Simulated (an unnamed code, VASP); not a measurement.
Given: the input of a run of VASP 6.6.1 on AlAs.

INCAR

```
  PREC = Accurate
  ENCUT = 500
  EDIFF = 1E-6
  ISMEAR = -1
  SIGMA = 0.1
  LREAL = F
  LASPH = T
  NELM = 120
  ALGO = Normal
  ISIF = 2
  LWAVE = F
  LCHARG = F
  GGA = RE
  IVDW = 13
  NBANDS = 11
  GGA_COMPAT = F
```

The input KPOINTS:

```
Automatic mesh
0
Gamma
  8 8 8
```

Contents of POSCAR:

```
AlAs
1.0
    0.0000000000      2.8676463766      2.8676463766
    2.8676463766      0.0000000000      2.8676463766
    2.8676463766      2.8676463766      0.0000000000
As Al
1 1
Direct
    0.2500000000      0.2500000000      0.2500000000
    0.0000000000      0.0000000000      0.0000000000
```

Potentials or basis: VASP PAW PBE potentials, release 64 (As, Al).

Launch:

```console
$ cat potpaw_PBE.64/As/POTCAR potpaw_PBE.64/Al/POTCAR > POTCAR
$ mpirun -np 1 vasp_std > vasp.out
```

Q: Set up the same calculation for the unnamed code. Potentials there: all-electron LAPW, scalar-relativistic.

A: As run (the cutoff follows the program's own potentials):

Contents of input.yaml:

```yaml
crystal:
  lattice:
    - [0.0, 2.8676463766, 2.8676463766]
    - [2.8676463766, 0.0, 2.8676463766]
    - [2.8676463766, 2.8676463766, 0.0]
  atoms:
    - { symbol: As, position: [0.25, 0.25, 0.25] }
    - { symbol: Al, position: [0.0, 0.0, 0.0] }
kpoints:
  mp_grid: { grid: [8, 8, 8] }
scf:
  occupations: { method: fermi_dirac, width: 0.1 }
hamiltonian:
  xc: revpbe
  dispersion: d4
  pseudopotentials: { kind: all_electron, lapw: { basis_error: 0.001 } }
output:
  forces: true
  stress: true
  eigenvalues: true
```

Potentials or basis: all-electron LAPW, scalar-relativistic.

Launch:

```bash
$ dft run input.yaml --threads 1 --pin off --max-ram 3072MiB --backend cpu --events-out ev --progress --plain --runs-dir out
```

Both were run:

|  | VASP | unnamed code | unnamed code less VASP |
| --- | --- | --- | --- |
| gap on the k mesh at the Fermi level (eV) | 1.56 | 1.57 | +0.006 |
| least direct gap on the mesh (eV) | 1.85 | 1.85 | -0.003 |
| pressure (GPa) | -3.2 | -3.3 | -0.11 |

VASP's potentials were made for PBE, not for revPBE. The unnamed code ran all-electron here, and VASP with PAW potentials.

Run times:

- unnamed code: 9.8 s of wall time on 1 thread of an Intel Xeon at 2.7 GHz, started by `dft run input.yaml --threads 1 --pin off --max-ram 3072MiB --backend cpu --events-out ev --progress --plain --runs-dir out`.

Each time is that of a single run on a shared host, so it is rough. A run may also have computed things that aren't shown. The unnamed code was a development build. These times show the scale of the cost.
